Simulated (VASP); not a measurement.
# ZnS (Imm2) in VASP: single point with HSE06

Aim: the single point of ZnS with HSE06.

All numbers are computed with VASP 6.6.1; they aren't measurements. Logs are shortened: lines on timing, memory, paths and dates and some standing lists are left out, and cuts for length are marked.

### Step 1. The cell of the first run

Symmetry: Imm2, No. 44, orthorhombic system. The conventional cell has a = 3.718 Å, b = 3.902 Å, c = 5.388 Å, α = 90.00°, β = 90.00°, γ = 90.00°. Within 3.1 Å of Zn (site symmetry mm2) lie 4 S at 2.32 to 2.34 Å. S (site symmetry mm2) has 4 Zn at 2.32 to 2.34 Å within 3.1 Å.

### Step 2. Single point, HSE06 (shear xy strain -4.8%)

POSCAR reads:

```
ZnS
1.0
   -0.0651968772      2.6940858343      2.6940858343
    2.6940858343     -0.0651968772      2.6940858343
    2.6288889571      2.6288889571      0.0000000000
Zn S
1 1
Direct
   -0.0043065566     -0.0043065566      0.0043065566
    0.2543065566      0.2543065566      0.2456934434
```

INCAR.step1 reads:

```
SYSTEM = ZnS
  PREC = Accurate
  ENCUT = 520
  EDIFF = 1E-5
  ISMEAR = 0
  SIGMA = 0.01
  LREAL = .False.
  LASPH = .True.
  NELM = 60
  ALGO = Normal
  ISIF = 2
  LWAVE = .True.
  GGA = PE
  NBANDS = 16
  KPAR = 2
```

INCAR.step2 reads:

```
SYSTEM = ZnS
  PREC = Accurate
  ENCUT = 520
  EDIFF = 1E-6
  ISMEAR = 0
  SIGMA = 0.01
  LREAL = .False.
  LASPH = .True.
  NELM = 60
  ALGO = Normal
  ISIF = 2
  LWAVE = .False.
  LCHARG = .True.
  GGA = PE
  LHFCALC = .True.
  HFSCREEN = 0.2079
  PRECFOCK = Normal
  LVHAR = .True.
  ISTART = 1
  NBANDS = 16
  KPAR = 2
```

KPOINTS reads:

```
Automatic mesh
0
Gamma
  6 6 6
  0 0 0
```

Potentials or basis: VASP PAW PBE potentials, release 64 (Zn, S).

On the command line:

```bash
> cat potpaw_PBE.64/Zn/POTCAR potpaw_PBE.64/S/POTCAR > POTCAR
> cp INCAR.step1 INCAR
> mpirun -np 2 vasp_std > vasp.out
> cp INCAR.step2 INCAR
> mpirun -np 2 vasp_std > vasp.out
```

OUTCAR:

```text
SYSTEM = ZnS
   PREC = Accurate
   ENCUT = 520
   EDIFF = 1E-6
   ISMEAR = 0
   LREAL = .False.
   LASPH = .True.
   NELM = 60
   ISIF = 2
   GGA = PE
   LHFCALC = .True.
   HFSCREEN = 0.2079
   PRECFOCK = Normal
   ISTART = 1

 ion  position               nearest neighbor table
   1  0.996  0.996  0.004-   2 2.32   2 2.32   2 2.34   2 2.34
   2  0.254  0.254  0.246-   1 2.32   1 2.32   1 2.34   1 2.34

  LATTYP: Found a body centered orthorhombic cell.
 ALAT       =     3.7178104171
 B/A-ratio  =     1.0496003279
 C/A-ratio  =     1.4492862906

  Lattice vectors:

 A1 = (   0.0651968772,  -2.6940858343,  -2.6940858343)
 A2 = (  -0.0651968772,   2.6940858343,  -2.6940858343)
 A3 = (   2.6940858343,  -0.0651968772,   2.6940858343)

Analysis of symmetry for initial positions (statically):
=====================================================================
 Subroutine PRICEL returns:
 Original cell was already a primitive cell.

 Routine SETGRP: Setting up the symmetry group for a
 body centered orthorhombic supercell.

 Subroutine GETGRP returns: Found  4 space group operations
 (whereof  4 operations were pure point group operations)
 out of a pool of  8 trial point group operations.

The static configuration has the point symmetry C_2v.

Analysis of symmetry for dynamics (positions and initial velocities):
=====================================================================
 Subroutine PRICEL returns:
 Original cell was already a primitive cell.

 Routine SETGRP: Setting up the symmetry group for a
 body centered orthorhombic supercell.

 Subroutine GETGRP returns: Found  4 space group operations
 (whereof  4 operations were pure point group operations)
 out of a pool of  8 trial point group operations.

The dynamic configuration has the point symmetry C_2v.

 Subroutine INISYM returns: Found  4 space group operations
 (whereof  4 operations are pure point group operations),
 and found     1 'primitive' translations

----------------------------------------------------------------------------------------

                                     Primitive cell

  volume of cell :      39.0850

[... 91 lines left out ...]
   NSW    =      0    number of steps for IOM
   IBRION =     -1    ionic relax: 0-MD 1-quasi-New 2-CG
   NFREE  =      0    steps in history (QN), initial steepest desc. (CG)
   ISIF   =      2    stress and relaxation
   ISYM   =      3    0-nonsym 1-usesym 2-fastsym
   POTIM  = 0.5000    time-step for ionic-motion
   TEBEG  =    0.0;   TEEND  =   0.0 temperature during run
   PSTRESS=    0.0 pullay stress
   NELECT =      18.0000    total number of electrons
   NUPDOWN=      -1.0000    fix difference up-down
   EMIN   =  10.00;   EMAX   =-10.00  energy-range for DOS
   EFERMI =   0.00;   METHOD = LEGACY
   ISMEAR =     0;   SIGMA  =   0.01  broadening in eV -4-tet -1-fermi 0-gaus
   EFERMI_NEDOS =   21; number of points for ismear=-14 and -15
   IALGO  =     38    algorithm
   IMIX   =      1    mixing-type and parameters
     AMIX     =   0.40;   BMIX     =  1.00
     AMIX_MAG =   1.60;   BMIX_MAG =  1.00
  volume/ion in A,a.u.               =      19.54       131.88
  Fermi-wavevector in a.u.,A,eV,Ry     =   1.264239  2.389065 21.746181  1.598299
  Thomas-Fermi vector in A             =   2.397554
   LORBIT       =      0    0 simple, 1 ext, 2 COOP (PROOUT), +10 PAW based schemes
   GGA     = PE    functional components
   LHFCALC =     T    Hartree Fock is set to
   PRECFOCK=normal    Normal, Fast or Accurate (Low or Medium for compatibility)
   ENCUT4O =  -1.0   cutoff for four orbital integrals eV
   NKREDX  =     1    reduce k-point grid by
   NKREDY  =     1    reduce k-point grid by
   NKREDZ  =     1    reduce k-point grid by
   AEXX    =    0.2500 exact exchange contribution
   HFSCREEN=    0.2079 screening length (either q_TF or 0.3 A-1)
   HFSCREENC=   0.2079 screening length for correlation (either q_TF or 0.3 A-1)
   ENCUTFOCK=  -1.0 apply spherical cutoff to Coloumb kernel
   IVDW    =     0    specifies the selected vdW correction
   LEPSILON=     F    determine dielectric tensor
   LRPA    =     F    only Hartree local field effects (RPA)
 non-spin polarized calculation
 Gauss-broadening in eV      SIGMA  =   0.01
  energy-cutoff  :      520.00
  volume of cell :       39.08
 maximum number of plane-waves:      1071
  NGX = 24; NGY = 24; NGZ = 24

 number of electron      17.9999999 magnetization

 Free energy of the ion-electron system (eV)
  ---------------------------------------------------
  ext. energy  EPLUGINS =         0.00000000
  ---------------------------------------------------
  free energy    TOTEN  =        -8.35522099 eV

  energy without entropy =       -8.35522099  energy(sigma->0) =       -8.35522099

 E-fermi :   1.7478     XC(G=0):  -8.0085

 val. band max:        1.6143121696   @ k =   0.0000   0.0000   0.0000
 cond. band min:       4.8009457680   @ k =   0.0000   0.0000   0.0000
 fundamental gap:      3.1866335983
 Fermi energy:         1.7478210511

 k-point     1 :       0.0000    0.0000    0.0000
  band No.  band energies     occupation
      1     -12.9169      2.00000
      2      -6.4190      2.00000
      3      -6.4110      2.00000
      4      -6.3978      2.00000
      5      -5.9584      2.00000
      6      -5.9561      2.00000
[... 433 lines left out ...]
      3      -6.1337      2.00000
      4      -6.1051      2.00000
      5      -5.9082      2.00000
      6      -5.6994      2.00000
[... 8 lines left out ...]
     15      16.7074      0.00000
     16      18.0420      0.00000

 [... further k-points ...]

------------------------ aborting loop because EDIFF is reached ----------------------------------------

  FORCE on cell =-STRESS in cart. coord.  units (eV):
  Direction    XX          YY          ZZ          XY          YZ          ZX
  --------------------------------------------------------------------------------------
  -------------------------------------------------------------------------------------
  Total        0.4008919      0.4008919      0.3869560      0.5854337      0.0000000      0.0000000
  in kB       16.4334217     16.4334217     15.8621596     23.9981870      0.0000000      0.0000000
  external PRESSURE =      16.2430010 kB  Pullay stress =       0.0000000 kB

 VOLUME and BASIS-vectors are now :
 -----------------------------------------------------------------------------
  energy-cutoff  :      520.00
  volume of cell :       39.08
      direct lattice vectors                 reciprocal lattice vectors
    -0.065196877  2.694085834  2.694085834    -0.181206514  0.181206514  0.185591711
     2.694085834 -0.065196877  2.694085834     0.181206514 -0.181206514  0.185591711
     2.628888957  2.628888957  0.000000000     0.190194416  0.190194416 -0.185591711

 POSITION                                       TOTAL-FORCE (eV/Angst)
 -----------------------------------------------------------------------------------
      2.62889      2.62889      5.36497         0.000000      0.000000     -0.011216
      1.31444      1.31444      1.37025         0.000000      0.000000      0.011216
 -----------------------------------------------------------------------------------
    total drift:                                0.000001     -0.000001     -0.000120

  FREE ENERGIE OF THE ION-ELECTRON SYSTEM (eV)
  ---------------------------------------------------
  free  energy   TOTEN  =        -8.3552209885 eV

  energy  without entropy=       -8.3552209885  energy(sigma->0) =       -8.35522099
```

OUTCAR.step1:

```text
SYSTEM = ZnS
   PREC = Accurate
   ENCUT = 520
   EDIFF = 1E-5
   ISMEAR = 0
   LREAL = .False.
   LASPH = .True.
[... 679 lines left out ...]
      2.62889      2.62889      5.36497         0.000000      0.000000     -0.014876
      1.31444      1.31444      1.37025        -0.000000     -0.000000      0.014876
 -----------------------------------------------------------------------------------
    total drift:                               -0.000002     -0.000002     -0.000159

  FREE ENERGIE OF THE ION-ELECTRON SYSTEM (eV)
  ---------------------------------------------------
  free  energy   TOTEN  =        -6.8258171541 eV

  energy  without entropy=       -6.8258171541  energy(sigma->0) =       -6.82581715
```

Wall time 1.8 h (2 MPI ranks of Intel Xeon Platinum 8259CL at 2.50GHz (Skylake/Cascade Lake), shared host); peak memory 0.28 GiB.

What came out:

| Quantity | Value |
| --- | --- |
| Free energy | -8.3552 eV |
| Pressure | 1.6 GPa |
| Largest force | 0.011 eV/Å |
| Band gap on the k mesh | 3.19 eV |

Forces on the atoms (eV/Å):
```
Zn   0.000  0.000 -0.011
S    0.000  0.000  0.011
```

Stress tensor (GPa, compression positive):
```
1.64 2.40 0.00
2.40 1.64 0.00
0.00 0.00 1.59
```

Levels at points of the mesh, in eV from the valence-band top:
```tsv
k point	band 6	band 7	band 8	band 9	band 10	band 11	band 12	band 13
(0.00, 0.00, 0.00)	-7.57	-0.28	-0.16	0.00	3.19	7.21	7.58	7.89
(0.50, 0.00, 0.00)	-7.36	-5.85	-1.06	-0.89	4.61	8.11	8.27	10.04
(0.50, 0.50, 0.00)	-7.29	-5.18	-2.78	-2.25	4.05	5.28	12.48	13.63
(0.00, 0.00, 0.50)	-7.31	-5.75	-1.23	-1.08	4.22	7.82	7.95	10.11
(0.50, 0.00, 0.50)	-7.29	-5.17	-2.52	-2.52	4.20	5.11	12.30	13.53
```

Caveat: the cell differs from its parent crystal (shear xy strain -4.8%); the PAW data sets were made with another functional, which shifts forces and pressure a little.
